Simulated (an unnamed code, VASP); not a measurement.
# Two plane-wave programs on Fe

```
Fe
1.0
    -0.01286    1.71500    1.71500
     1.71500   -0.01286    1.71500
     1.70214    1.70214    0.00000
Fe
1
Direct
  0.00000 0.00000 0.00000
```

Alike in both runs: task single point; functional PBE; dispersion D4; k mesh 11 × 11 × 11; occupations fermi-dirac, width 0.15 eV; collinear spin.

|  | VASP | unnamed code |
| --- | --- | --- |
| version | VASP 6.6.1 | unnamed code |
| potentials or method | VASP PAW PBE potentials, release 64 (Fe_sv), cutoff 690 eV | plane waves, PAW |
| valence electrons in the cell | 16 | 16 |

```csv
,VASP,unnamed code,unnamed code less VASP
pressure (GPa),1.3,2.8,+1.54
"traceless stress, the component that is largest in VASP (GPa)",3.52,3.54,+0.020
net moment per atom (μB),0.56,0.53,-0.029
size of the moment on the site where the two differ most (μB),0.55,0.54,-0.019
```

Site moments also hang on the region over which each program counts them.
